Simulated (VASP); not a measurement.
# RuW9 (vh.u) in VASP: single point with PBE

Aim: the single point of RuW9 (vh.u) with PBE.

Program: VASP 6.6.1. These are calculated values, not measurements. Logs are shortened: lines on timing, memory, paths and dates and some standing lists are left out, and cuts for length are marked.

## 1. The cell of the first run

The cell holds a slab with vacuum, 10 atoms: a = 3.184 Å, b = 4.502 Å, c = 21.005 Å, α = 90.00°, β = 90.00°, γ = 90.00°.

## 2. Single point, PBE

INCAR

```
  PREC = Accurate
  ENCUT = 520
  EDIFF = 1E-7
  ISMEAR = 1
  SIGMA = 0.1
  LREAL = False
  LASPH = True
  NELM = 100
  ALGO = Normal
  ISIF = 2
  LWAVE = False
  LCHARG = False
  LDIPOL = True
  IDIPOL = 3
  DIPOL = 0.5 0.5 0.500
  GGA = PE
  NBANDS = 81
```

KPOINTS

```
Automatic mesh
0
Gamma
  12 8 1
```

POSCAR

```
RuW9
1.0
    1.8380611613      2.5994110585      0.0000000000
   -3.6761224225      2.5994110577      0.0000000000
    0.0000000000      0.0000000000     21.0045782262
W Ru
9 1
Direct
    0.0000000000      0.0000000000      0.2907820400
    0.5000000000      0.5000000000      0.2906299408
    0.5000000000      1.0000000000      0.3935770748
    1.0000000000      0.5000000000      0.3937636544
    0.0000000000      1.0000000000      0.4994772064
    0.5000000000      0.5000000000      0.5020062968
    0.0000000000      0.5000000000      0.6094184958
    0.0000000000      1.0000000000      0.7077329411
    0.5000000000      0.5000000000      0.7079293977
    0.5000000000      1.0000000000      0.6046973872
```

Potentials or basis: VASP PAW PBE potentials, release 64 (W_sv, Ru_pv).

Launch:

```console
> cat potpaw_PBE.64/W_sv/POTCAR potpaw_PBE.64/Ru_pv/POTCAR > POTCAR
> mpirun -np 1 vasp_std > vasp.out
```

OUTCAR:

```text
PREC = Accurate
   ENCUT = 520
   EDIFF = 1E-7
   ISMEAR = 1
   LREAL = False
   LASPH = True
   NELM = 100
   ISIF = 2
   GGA = PE

 ion  position               nearest neighbor table
   1  0.000  0.000  0.291-   3 2.68   3 2.68   2 2.76   2 2.76   2 2.76   2 2.76   4 3.12   4 3.12

   2  0.500  0.500  0.291-   4 2.69   4 2.69   1 2.76   1 2.76   1 2.76   1 2.76   3 3.12   3 3.12

   3  0.500  0.000  0.394-   1 2.68   1 2.68   5 2.74   5 2.74   4 2.76   4 2.76   4 2.76   4 2.76
                             2 3.12   2 3.12   6 3.20   6 3.20
   4  0.000  0.500  0.394-   2 2.69   2 2.69   3 2.76   3 2.76   3 2.76   3 2.76   6 2.78   6 2.78
                             1 3.12   1 3.12   5 3.16   5 3.16
   5  0.000  0.000  0.499-  10 2.72  10 2.72   3 2.74   3 2.74   6 2.76   6 2.76   6 2.76   6 2.76
                             4 3.16   4 3.16   7 3.22   7 3.22
   6  0.500  0.500  0.502-   5 2.76   5 2.76   5 2.76   5 2.76   7 2.76   7 2.76   4 2.78   4 2.78
                            10 3.12  10 3.12   3 3.20   3 3.20
   7  0.000  0.500  0.609-   9 2.61   9 2.61  10 2.76  10 2.76  10 2.76  10 2.76   6 2.76   6 2.76
                             8 3.05   8 3.05   5 3.22   5 3.22
   8  0.000  0.000  0.708-  10 2.69  10 2.69   9 2.76   9 2.76   9 2.76   9 2.76   7 3.05   7 3.05

   9  0.500  0.500  0.708-   7 2.61   7 2.61   8 2.76   8 2.76   8 2.76   8 2.76  10 3.13  10 3.13

  10  0.500  0.000  0.605-   8 2.69   8 2.69   5 2.72   5 2.72   7 2.76   7 2.76   7 2.76   7 2.76
                             6 3.12   6 3.12   9 3.13   9 3.13

  LATTYP: Found a simple orthorhombic cell.
 ALAT       =     3.1836153480
 B/A-ratio  =     1.4142135814
 C/A-ratio  =     6.5977123272

  Lattice vectors:

 A1 = (   1.8380611613,   2.5994110585,   0.0000000000)
 A2 = (  -3.6761224225,   2.5994110577,   0.0000000000)
 A3 = (   0.0000000000,   0.0000000000,  21.0045782262)

Analysis of symmetry for initial positions (statically):
=====================================================================
 Subroutine PRICEL returns:
 Original cell was already a primitive cell.

 Routine SETGRP: Setting up the symmetry group for a
 simple orthorhombic supercell.

 Subroutine GETGRP returns: Found  4 space group operations
 (whereof  4 operations were pure point group operations)
 out of a pool of  8 trial point group operations.

The static configuration has the point symmetry C_2v.

Analysis of symmetry for dynamics (positions and initial velocities):
=====================================================================
 Subroutine PRICEL returns:
 Original cell was already a primitive cell.

 Routine SETGRP: Setting up the symmetry group for a
 simple orthorhombic supercell.

 Subroutine GETGRP returns: Found  4 space group operations
 (whereof  4 operations were pure point group operations)
 out of a pool of  8 trial point group operations.

The dynamic configuration has the point symmetry C_2v.

 Subroutine INISYM returns: Found  4 space group operations
 (whereof  4 operations are pure point group operations),
 and found     1 'primitive' translations

----------------------------------------------------------------------------------------

                                     Primitive cell

  volume of cell :     301.0718

  direct lattice vectors                    reciprocal lattice vectors
     1.838061161  2.599411058  0.000000000     0.181350509  0.256468353  0.000000000
    -3.676122423  2.599411058  0.000000000    -0.181350509  0.128234173  0.000000000
     0.000000000  0.000000000 21.004578226     0.000000000  0.000000000  0.047608668

  length of vectors
     3.183615348  4.502312063 21.004578226     0.314108298  0.222108105  0.047608668

  position of ions in fractional coordinates (direct lattice)
     0.000000000  0.000000000  0.290782040
     0.500000000  0.500000000  0.290629941
     0.500000000  1.000000000  0.393577075
     1.000000000  0.500000000  0.393763654
     0.000000000  0.000000000  0.499477206
     0.500000000  0.500000000  0.502006297
     1.000000000  0.500000000  0.609418496
     0.000000000  0.000000000  0.707732941
     0.500000000  0.500000000  0.707929398
     0.500000000  1.000000000  0.604697387

  ion indices of the primitive-cell ions
   primitive index   ion index
                 1           1
                 2           2
                 3           3
                 4           4
                 5           5
                 6           6
                 7           7
                 8           8
                 9           9
                10          10

----------------------------------------------------------------------------------------

 KPOINTS: Automatic mesh

Automatic generation of k-mesh.
 Grid dimensions read from file:
 generate k-points for:   12    8    1

 Generating k-lattice:

  Cartesian coordinates                     Fractional coordinates (reciprocal lattice)
     0.015112542  0.021372363  0.000000000     0.083333333 -0.000000000  0.000000000
    -0.022668814  0.016029272  0.000000000    -0.000000000  0.125000000  0.000000000
     0.000000000  0.000000000  0.047608668     0.000000000  0.000000000  1.000000000

  Length of vectors
     0.026175692  0.027763513  0.047608668

  Shift w.r.t. Gamma in fractional coordinates (k-lattice)
     0.000000000  0.000000000  0.000000000

 Subroutine IBZKPT returns following result:
 ===========================================

 Found     35 irreducible k-points:

 Following reciprocal coordinates:
            Coordinates               Weight
  0.000000  0.000000  0.000000      1.000000
  0.083333  0.000000  0.000000      2.000000
  0.166667  0.000000  0.000000      2.000000
  0.250000  0.000000  0.000000      2.000000
  0.333333  0.000000  0.000000      2.000000
  0.416667  0.000000  0.000000      2.000000
[... 16 lines left out ...]
  0.083333  0.375000  0.000000      4.000000
  0.166667  0.375000  0.000000      4.000000
 [... further k-points ...]
   k-points           NKPTS =     35   k-points in BZ     NKDIM =     35   number of bands    NBANDS=     81
   number of dos      NEDOS =    301   number of ions     NIONS =     10
   total plane-waves  NPLWV = 138240
   dimension x,y,z NGX =    24 NGY =   36 NGZ =  160
   dimension x,y,z NGXF=    48 NGYF=   72 NGZF=  320
   ions per type =               9   1
   NGX,Y,Z   is equivalent  to a cutoff of  12.53, 13.29, 12.66 a.u.
   NGXF,Y,Z  is equivalent  to a cutoff of  25.07, 26.59, 25.33 a.u.
 SYSTEM =  unknown system
   PREC   = accura    normal or accurate (medium, high low for compatibility)
   ISTART =      0    job   : 0-new  1-cont  2-samecut
   ICHARG =      2    charge: 1-file 2-atom 10-const
   ISPIN  =      1    spin polarized calculation?
   LNONCOLLINEAR =      F non collinear calculations
   LSORBIT =      F    spin-orbit coupling
   LASPH  =      T    aspherical Exc in radial PAW
   ENCUT  =  520.0 eV  38.22 Ry    6.18 a.u.   5.92  8.37 39.05*2*pi/ulx,y,z
   NELM   =    100;   NELMIN=  2; NELMDL= -5     # of ELM steps
   EDIFF  = 0.1E-06   stopping-criterion for ELM
   LREAL  =      F    real-space projection
   EDIFFG = 0.1E-05   stopping-criterion for IOM
   NSW    =      0    number of steps for IOM
   IBRION =     -1    ionic relax: 0-MD 1-quasi-New 2-CG
   NFREE  =      0    steps in history (QN), initial steepest desc. (CG)
   ISIF   =      2    stress and relaxation
   ISYM   =      2    0-nonsym 1-usesym 2-fastsym
   POTIM  = 0.5000    time-step for ionic-motion
   TEBEG  =    0.0;   TEEND  =   0.0 temperature during run
   PSTRESS=    0.0 pullay stress
   NELECT =     140.0000    total number of electrons
   NUPDOWN=      -1.0000    fix difference up-down
   EMIN   =  10.00;   EMAX   =-10.00  energy-range for DOS
   EFERMI =   0.00;   METHOD = LEGACY
   ISMEAR =     1;   SIGMA  =   0.10  broadening in eV -4-tet -1-fermi 0-gaus
   EFERMI_NEDOS =   21; number of points for ismear=-14 and -15
   IALGO  =     38    algorithm
   IMIX   =      4    mixing-type and parameters
     AMIX     =   0.40;   BMIX     =  1.00
     AMIX_MAG =   1.60;   BMIX_MAG =  1.00
  volume/ion in A,a.u.               =      30.11       203.17
  Fermi-wavevector in a.u.,A,eV,Ry     =   1.268316  2.396770 21.886677  1.608625
  Thomas-Fermi vector in A             =   2.401417
   LORBIT       =      0    0 simple, 1 ext, 2 COOP (PROOUT), +10 PAW based schemes
   GGA     = PE    functional components
   LHFCALC =     F    Hartree Fock is set to
   AEXX    =    0.0000 exact exchange contribution
   IVDW    =     0    specifies the selected vdW correction
   LEPSILON=     F    determine dielectric tensor
   LRPA    =     F    only Hartree local field effects (RPA)
 non-spin polarized calculation
 Methfessel and Paxton  Order N= 1 SIGMA  =   0.10
  energy-cutoff  :      520.00
  volume of cell :      301.07
 maximum number of plane-waves:      8184
 NGX is ok and might be reduce to    24
   NGX = 11   NGY = 17   NGZ = 79

 dipolmoment           0.000000      0.000000     -0.004594 electrons x Angstroem

 number of electron     139.9999984 magnetization

 dipolmoment           0.000000      0.000000      0.005826 electrons x Angstroem

 Free energy of the ion-electron system (eV)
  ---------------------------------------------------
  ext. energy  EPLUGINS =         0.00000000
  ---------------------------------------------------
  free energy    TOTEN  =      -119.17916394 eV

  energy without entropy =     -119.17944621  energy(sigma->0) =     -119.17925803

 E-fermi :   3.7965     XC(G=0):  -8.1512

 val. band max:        3.7905566453   @ k =   0.3333   0.3750   0.0000
 cond. band min:       3.8015386719   @ k =   0.1667   0.1250   0.0000
 fundamental gap:      0.0109820267
 Fermi energy:         3.7965331283

 k-point     1 :       0.0000    0.0000    0.0000
  band No.  band energies     occupation
      1     -70.5836      2.00000
      2     -70.4651      2.00000
      3     -70.4037      2.00000
      4     -70.3536      2.00000
      5     -70.2632      2.00000
      6     -70.2275      2.00000
[... 73 lines left out ...]
     80       5.6153     -0.00000
     81       5.8429      0.00000

 k-point     2 :       0.0833    0.0000    0.0000
  band No.  band energies     occupation
      1     -70.5825      2.00000
      2     -70.4631      2.00000
      3     -70.4027      2.00000
      4     -70.3512      2.00000
      5     -70.2630      2.00000
      6     -70.2290      2.00000
[... 73 lines left out ...]
     80       5.7482     -0.00000
     81       5.8737      0.00000
[... 1762 lines left out ...]
     80       4.8532     -0.00000
     81       5.0632     -0.00000

 k-point    24 :       0.1667    0.3750    0.0000
  band No.  band energies     occupation
      1     -70.5786      2.00000
      2     -70.4469      2.00000
      3     -70.3953      2.00000
      4     -70.3236      2.00000
      5     -70.2747      2.00000
      6     -70.2535      2.00000
[... 73 lines left out ...]
     80       5.2169     -0.00000
     81       5.4128     -0.00000

 [... further k-points ...]

------------------------ aborting loop because EDIFF is reached ----------------------------------------

 vacuum level on the upper side and lower side of the slab       (xc-potential included)        -0.267        -0.345

  FORCE on cell =-STRESS in cart. coord.  units (eV):
  Direction    XX          YY          ZZ          XY          YZ          ZX
  --------------------------------------------------------------------------------------
  -------------------------------------------------------------------------------------
  Total       -7.0943561     -8.3330861      0.4055957     -1.7518287      0.0000000      0.0000000
  in kB      -37.7531697    -44.3451678      2.1584089     -9.3224928      0.0000000      0.0000000
  external PRESSURE =     -26.6466429 kB  Pullay stress =       0.0000000 kB

 VOLUME and BASIS-vectors are now :
 -----------------------------------------------------------------------------
  energy-cutoff  :      520.00
  volume of cell :      301.07
      direct lattice vectors                 reciprocal lattice vectors
     1.838061161  2.599411058  0.000000000     0.181350509  0.256468353  0.000000000
    -3.676122423  2.599411058  0.000000000    -0.181350509  0.128234173  0.000000000
     0.000000000  0.000000000 21.004578226     0.000000000  0.000000000  0.047608668

 POSITION                                       TOTAL-FORCE (eV/Angst)
 -----------------------------------------------------------------------------------
      0.00000      0.00000      6.10775        -0.000000     -0.000000     -0.033419
     -0.91903      2.59941      6.10456        -0.000000      0.000000     -0.034200
      0.91903      1.29971      8.26692        -0.000000      0.000000      0.006497
     -1.83806      1.29971      8.27084        -0.000000      0.000000      0.003695
      0.00000      0.00000     10.49131        -0.000000     -0.000000      0.009563
     -0.91903      2.59941     10.54443        -0.000000      0.000000     -0.003440
     -1.83806      1.29971     12.80058        -0.000000      0.000000     -0.014072
      0.00000      0.00000     14.86563        -0.000000      0.000000      0.022359
     -0.91903      2.59941     14.86976         0.000000      0.000000      0.049096
      0.91903      1.29971     12.70141         0.000000     -0.000000     -0.006081
 -----------------------------------------------------------------------------------
    total drift:                               -0.000000      0.000000      0.000176

  FREE ENERGIE OF THE ION-ELECTRON SYSTEM (eV)
  ---------------------------------------------------
  free  energy   TOTEN  =      -119.1791639426 eV

  energy  without entropy=     -119.1794462101  energy(sigma->0) =     -119.17925803

 vacuum level on the upper side and lower side of the slab         8.374         8.295
```

Run time: 43 min. Hardware: 1 thread of Intel Xeon Platinum 8488C (Sapphire Rapids), shared host; peak memory 0.75 GiB.

Results:

- Free energy: -119.1792 eV
- Largest force: 0.049 eV/Å
- Band gap on the k mesh: zero (band 70 reaches 4.88 eV, above the bottom of band 71 at 3.03 eV)

Forces on the atoms (eV/Å):
```
W    0.000  0.000 -0.033
W    0.000  0.000 -0.034
W    0.000  0.000  0.006
W    0.000  0.000  0.004
W    0.000  0.000  0.010
W    0.000  0.000 -0.003
W    0.000  0.000 -0.014
W    0.000  0.000  0.022
W    0.000  0.000  0.049
Ru   0.000  0.000 -0.006
```

Levels at points of the mesh, in eV from the Fermi level:
```
           k point  band 68  band 69  band 70  band 71  band 72  band 73
(0.00, 0.00, 0.00)    -0.19     0.20     0.25     0.40     0.56     0.97
(0.50, 0.00, 0.00)    -1.12    -0.98    -0.81    -0.77    -0.10     0.12
(0.00, 0.50, 0.00)    -0.68    -0.62    -0.60    -0.33    -0.28    -0.05
(0.50, 0.50, 0.00)     0.48     0.60     1.09     1.11     1.15     1.55
```

Caveat: spin-orbit coupling is left out, which moves the levels of the heavy elements.
